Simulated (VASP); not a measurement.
# Ti5H in VASP: single point with PBE

Aim: the single point of Ti5H with PBE.

All numbers are computed with VASP 6.6.1; they aren't measurements. Logs are shortened: lines on timing, memory, paths and dates and some standing lists are left out, and cuts for length are marked.

### 1 The cell of the first run

The cell holds a slab with vacuum, 6 atoms: a = 2.938 Å, b = 2.938 Å, c = 26.212 Å, α = 90.00°, β = 90.00°, γ = 120.00°.

### 2 Single point, PBE, collinear spin

INCAR reads:

```
PREC     = Accurate       # precision mode
ENCUT    = 450            # plane-wave cutoff, eV
EDIFF    = 1E-6           # SCF threshold, eV
ISMEAR   = 0              # smearing method
SIGMA    = 0.1            # smearing width, eV
LREAL    = False          # projectors in reciprocal space
LASPH    = True           # aspherical terms in the spheres
NELM     = 300            # most SCF steps
ALGO     = Normal         # electronic algorithm
ISIF     = 2              # what is computed and relaxed
LWAVE    = False          # write WAVECAR
LCHARG   = True           # write CHGCAR
ISPIN    = 2              # spin polarisation
MAGMOM   = 0 0 0 0 0 1    # initial moments
LORBIT   = 11             # projections on sites
LMAXMIX  = 4              # l up to which the mixer works
LDIPOL   = True         
IDIPOL   = 3            
DIPOL    = 0.5 0.5 0.378
GGA      = PE             # functional
LVHAR    = True         
LVACPOTAV= True         
NBANDS   = 44             # bands
GGA_COMPAT= False        
NELMDL   = -8           
AMIX     = 0.1          
BMIX     = 1E-4         
AMIX_MAG = 0.4          
BMIX_MAG = 1E-4         
KPAR     = 4
```

KPOINTS reads:

```
regular mesh
0
Gamma
  9 9 1
```

POSCAR reads:

```
Ti5H
1.0
    2.9381632084      0.0000000000      0.0000000000
   -1.4690816042      2.5445239789      0.0000000000
    0.0000000000      0.0000000000     26.2117060745
Ti H
5 1
Direct
    0.6666666667      0.3333333333      0.1526035729
    0.3333333333      0.6666666667      0.2413132777
    0.6666666667      0.3333333333      0.3306032017
    0.3333333333      0.6666666667      0.4219530445
    0.6666666667      0.3333333333      0.5040383879
    0.8888888889      0.1111111111      0.6173465408
```

Potentials or basis: VASP PAW PBE potentials, release 64 (Ti_sv, H).

The run is started by

```console
cat potpaw_PBE.64/Ti_sv/POTCAR potpaw_PBE.64/H/POTCAR > POTCAR
mpirun -np 4 vasp_std > vasp.out
```

OUTCAR:

```text
PREC = Accurate
   ENCUT = 450
   EDIFF = 1E-6
   ISMEAR = 0
   LREAL = False
   LASPH = True
   NELM = 300
   ISIF = 2
   ISPIN = 2
   LORBIT = 11
   GGA = PE
   NELMDL = -8
   AMIX = 0.1
   AMIX_MAG = 0.4

 ion  position               nearest neighbor table
   1  0.667  0.333  0.153-   2 2.88   2 2.88   2 2.88
   2  0.333  0.667  0.241-   1 2.88   1 2.88   1 2.88   3 2.89   3 2.89   3 2.89
   3  0.667  0.333  0.331-   2 2.89   2 2.89   2 2.89
   4  0.333  0.667  0.422-   5 2.74   5 2.74   5 2.74
   5  0.667  0.333  0.504-   4 2.74   4 2.74   4 2.74
   6  0.889  0.111  0.617-

  LATTYP: Found a hexagonal cell.
 ALAT       =     2.9381632084
 C/A-ratio  =     8.9211198342

  Lattice vectors:

 A1 = (   2.9381632084,   0.0000000000,   0.0000000000)
 A2 = (  -1.4690816042,   2.5445239789,   0.0000000000)
 A3 = (   0.0000000000,   0.0000000000,  26.2117060745)

Analysis of symmetry for initial positions (statically):
=====================================================================
 Subroutine PRICEL returns:
 Original cell was already a primitive cell.

 Routine SETGRP: Setting up the symmetry group for a
 hexagonal supercell.

 Subroutine GETGRP returns: Found  2 space group operations
 (whereof  2 operations were pure point group operations)
 out of a pool of 24 trial point group operations.

The static configuration has the point symmetry C_1h.

Analysis of symmetry for dynamics (positions and initial velocities):
=====================================================================
 Subroutine PRICEL returns:
 Original cell was already a primitive cell.

 Routine SETGRP: Setting up the symmetry group for a
 hexagonal supercell.

 Subroutine GETGRP returns: Found  2 space group operations
 (whereof  2 operations were pure point group operations)
 out of a pool of 24 trial point group operations.

The dynamic configuration has the point symmetry C_1h.

Analysis of structural, dynamic, and magnetic symmetry:
=====================================================================
 Subroutine PRICEL returns:
 Original cell was already a primitive cell.

 Routine SETGRP: Setting up the symmetry group for a
 hexagonal supercell.

 Subroutine GETGRP returns: Found  2 space group operations
 (whereof  2 operations were pure point group operations)
 out of a pool of 24 trial point group operations.

The overall configuration has the point symmetry C_1h.

 Subroutine INISYM returns: Found  2 space group operations
 (whereof  2 operations are pure point group operations),
 and found     1 'primitive' translations

----------------------------------------------------------------------------------------

                                     Primitive cell

  volume of cell :     195.9647

  direct lattice vectors                    reciprocal lattice vectors
     2.938163208  0.000000000  0.000000000     0.340348690  0.196500408  0.000000000
    -1.469081604  2.544523979  0.000000000     0.000000000  0.393000816  0.000000000
     0.000000000  0.000000000 26.211706075     0.000000000  0.000000000  0.038150893

  length of vectors
     2.938163208  2.938163208 26.211706075     0.393000816  0.393000816  0.038150893

  position of ions in fractional coordinates (direct lattice)
     0.666666667  0.333333333  0.152603573
     0.333333333  0.666666667  0.241313278
     0.666666667  0.333333333  0.330603202
     0.333333333  0.666666667  0.421953045
     0.666666667  0.333333333  0.504038388
     0.888888889  0.111111111  0.617346541

  ion indices of the primitive-cell ions
   primitive index   ion index
                 1           1
                 2           2
                 3           3
                 4           4
                 5           5
                 6           6

----------------------------------------------------------------------------------------

 KPOINTS: regular mesh

Automatic generation of k-mesh.
 Grid dimensions read from file:
 generate k-points for:    9    9    1
[... 45 lines left out ...]
   k-points           NKPTS =     25   k-points in BZ     NKDIM =     25   number of bands    NBANDS=     44
   number of dos      NEDOS =    301   number of ions     NIONS =      6
   total plane-waves  NPLWV =  76800
   dimension x,y,z NGX =    20 NGY =   20 NGZ =  192
   dimension x,y,z NGXF=    40 NGYF=   40 NGZF=  384
   ions per type =               5   1
   NGX,Y,Z   is equivalent  to a cutoff of  11.32, 11.32, 12.18 a.u.
   NGXF,Y,Z  is equivalent  to a cutoff of  22.63, 22.63, 24.35 a.u.
 SYSTEM =  unknown system
   PREC   = accura    normal or accurate (medium, high low for compatibility)
   ISTART =      0    job   : 0-new  1-cont  2-samecut
   ICHARG =      2    charge: 1-file 2-atom 10-const
   ISPIN  =      2    spin polarized calculation?
   LNONCOLLINEAR =      F non collinear calculations
   LSORBIT =      F    spin-orbit coupling
   LASPH  =      T    aspherical Exc in radial PAW
   ENCUT  =  450.0 eV  33.07 Ry    5.75 a.u.   5.08  5.08 45.34*2*pi/ulx,y,z
   NELM   =    300;   NELMIN=  2; NELMDL= -8     # of ELM steps
   EDIFF  = 0.1E-05   stopping-criterion for ELM
   LREAL  =      F    real-space projection
   EDIFFG = 0.1E-04   stopping-criterion for IOM
   NSW    =      0    number of steps for IOM
   IBRION =     -1    ionic relax: 0-MD 1-quasi-New 2-CG
   NFREE  =      0    steps in history (QN), initial steepest desc. (CG)
   ISIF   =      2    stress and relaxation
   ISYM   =      2    0-nonsym 1-usesym 2-fastsym
   POTIM  = 0.5000    time-step for ionic-motion
   TEBEG  =    0.0;   TEEND  =   0.0 temperature during run
   PSTRESS=    0.0 pullay stress
   NELECT =      61.0000    total number of electrons
   NUPDOWN=      -1.0000    fix difference up-down
   EMIN   =  10.00;   EMAX   =-10.00  energy-range for DOS
   EFERMI =   0.00;   METHOD = LEGACY
   ISMEAR =     0;   SIGMA  =   0.10  broadening in eV -4-tet -1-fermi 0-gaus
   EFERMI_NEDOS =   21; number of points for ismear=-14 and -15
   IALGO  =     38    algorithm
   IMIX   =      4    mixing-type and parameters
     AMIX     =   0.10;   BMIX     =  0.00
     AMIX_MAG =   0.40;   BMIX_MAG =  0.00
  volume/ion in A,a.u.               =      32.66       220.41
  Fermi-wavevector in a.u.,A,eV,Ry     =   1.109495  2.096642 16.748502  1.230980
  Thomas-Fermi vector in A             =   2.246036
   LORBIT       =     11    0 simple, 1 ext, 2 COOP (PROOUT), +10 PAW based schemes
   GGA     = PE    functional components
   LHFCALC =     F    Hartree Fock is set to
   AEXX    =    0.0000 exact exchange contribution
   IVDW    =     0    specifies the selected vdW correction
   LEPSILON=     F    determine dielectric tensor
   LRPA    =     F    only Hartree local field effects (RPA)
 spin polarized calculation
 Gauss-broadening in eV      SIGMA  =   0.10
  energy-cutoff  :      450.00
  volume of cell :      195.96
 maximum number of plane-waves:      4279
   NGX = 11   NGY = 11   NGZ = 91

 dipolmoment           0.000000      0.000000     -0.521934 electrons x Angstroem

 number of electron      60.9999986 magnetization       0.9985970

 dipolmoment           0.000000      0.000000      0.062019 electrons x Angstroem

 Free energy of the ion-electron system (eV)
  ---------------------------------------------------
  ext. energy  EPLUGINS =         0.00000000
  ---------------------------------------------------
  free energy    TOTEN  =       -38.82196953 eV

  energy without entropy =      -38.79289223  energy(sigma->0) =      -38.80743088

 E-fermi :   1.0953     XC(G=0):  -6.1908

 val. band max:        1.0753697483   @ k =   0.3333   0.3333   0.0000
 cond. band min:       1.1109309043   @ k =  -0.1111   0.1111   0.0000
 fundamental gap:      0.0355611560
 Fermi energy:         1.0952600906

 spin component 1

 k-point     1 :       0.0000    0.0000    0.0000
  band No.  band energies     occupation
      1     -56.0774      1.00000
      2     -55.7461      1.00000
      3     -55.6884      1.00000
      4     -55.6147      1.00000
      5     -55.5968      1.00000
      6     -32.4774      1.00000
[... 1069 lines left out ...]
     41       3.4640      0.00000
     42       3.8101      0.00000

 [... further k-points ...]

 spin component 2

 k-point     1 :       0.0000    0.0000    0.0000
  band No.  band energies     occupation
      1     -56.1381      1.00000
      2     -55.7240      1.00000
      3     -55.6601      1.00000
      4     -55.5680      1.00000
      5     -55.4914      1.00000
      6     -32.5870      1.00000
[... 1069 lines left out ...]
     41       3.7428      0.00000
     42       3.8744      0.00000

 [... further k-points ...]

 [bands above 42 left out]

------------------------ aborting loop because EDIFF is reached ----------------------------------------

  FORCE on cell =-STRESS in cart. coord.  units (eV):
  Direction    XX          YY          ZZ          XY          YZ          ZX
  --------------------------------------------------------------------------------------
  -------------------------------------------------------------------------------------
  Total       -0.9520233     -0.9721016     -3.3216594     -0.0173883     -0.0544638      0.0943340
  in kB       -7.7835985     -7.9477556    -27.1573832     -0.1421641     -0.4452876      0.7712606
  external PRESSURE =     -14.2962458 kB  Pullay stress =       0.0000000 kB

 VOLUME and BASIS-vectors are now :
 -----------------------------------------------------------------------------
  energy-cutoff  :      450.00
  volume of cell :      195.96
      direct lattice vectors                 reciprocal lattice vectors
     2.938163208  0.000000000  0.000000000     0.340348690  0.196500408  0.000000000
    -1.469081604  2.544523979  0.000000000     0.000000000  0.393000816  0.000000000
     0.000000000  0.000000000 26.211706075     0.000000000  0.000000000  0.038150893

 POSITION                                       TOTAL-FORCE (eV/Angst)
 -----------------------------------------------------------------------------------
      1.46908      0.84817      4.00000         0.000011     -0.000007      0.462985
     -0.00000      1.69635      6.32523        -0.000184      0.000106     -0.443714
      1.46908      0.84817      8.66567        -0.000832      0.000481      0.008415
     -0.00000      1.69635     11.06011         0.002216     -0.001280     -0.275784
      1.46908      0.84817     13.21171        -0.032748      0.018907      1.058131
      2.44847      0.28272     16.18171         0.031537     -0.018208     -0.810034
 -----------------------------------------------------------------------------------
    total drift:                               -0.000018      0.000010     -0.001745

  FREE ENERGIE OF THE ION-ELECTRON SYSTEM (eV)
  ---------------------------------------------------
  free  energy   TOTEN  =       -38.8219695271 eV

  energy  without entropy=      -38.7928922319  energy(sigma->0) =      -38.80743088

 vacuum level on the upper side and lower side of the slab         6.837         5.337

 total charge

# of ion       s       p       d       tot
------------------------------------------
    1        2.245   6.072   1.879  10.195
    2        2.246   6.122   1.870  10.238
    3        2.245   6.117   1.871  10.234
    4        2.252   6.131   1.894  10.277
    5        2.247   6.084   1.891  10.221
    6        0.374   0.001   0.000   0.375
--------------------------------------------------
tot         11.609  30.525   9.404  51.539

 magnetization (x)

# of ion       s       p       d       tot
------------------------------------------
    1        0.012   0.048   0.575   0.636
    2       -0.001  -0.001  -0.082  -0.084
    3       -0.000   0.001   0.002   0.003
    4        0.001   0.005   0.114   0.120
    5       -0.013  -0.040  -0.464  -0.518
    6        0.291  -0.000   0.000   0.291
--------------------------------------------------
tot          0.289   0.014   0.146   0.449
```

Run time: 5.2 min. Hardware: 4 MPI ranks of Intel Xeon Platinum 8259CL at 2.50GHz (Skylake/Cascade Lake), shared host; peak memory 0.48 GiB.

What came out:

```
Free energy                                           : -38.8220 eV
Largest force                                         : 1.059 eV/Å
Band gap on the k mesh                                : zero (filled and empty bands overlap)
Net moment                                            : 1.00 μB per cell
Site moments                                          : Ti +0.64, -0.08, +0.00, +0.12, -0.52; H +0.29 μB
Valence electrons inside the program's atomic spheres : Ti 10.20, 10.24, 10.23, 10.28, 10.22; H 0.38
```

Forces on the atoms (eV/Å):
```
Ti   0.000  0.000  0.463
Ti   0.000  0.000 -0.444
Ti  -0.001  0.000  0.008
Ti   0.002 -0.001 -0.276
Ti  -0.033  0.019  1.058
H    0.032 -0.018 -0.810
```

Levels at points of the mesh, in eV from the Fermi level:
Spin up:
```tsv
k point	band 28	band 29	band 30	band 31	band 32	band 33	band 34	band 35
(0.00, 0.00, 0.00)	0.05	0.32	0.57	0.57	0.60	0.66	0.66	0.72
```
Spin down:
| k point | band 28 | band 29 | band 30 | band 31 | band 32 | band 33 |
| --- | --- | --- | --- | --- | --- | --- |
| (0.00, 0.00, 0.00) | 0.23 | 0.42 | 0.42 | 0.61 | 0.68 | 0.68 |

The gap in the log of VASP goes by the Fermi energy; the results here count the filled bands.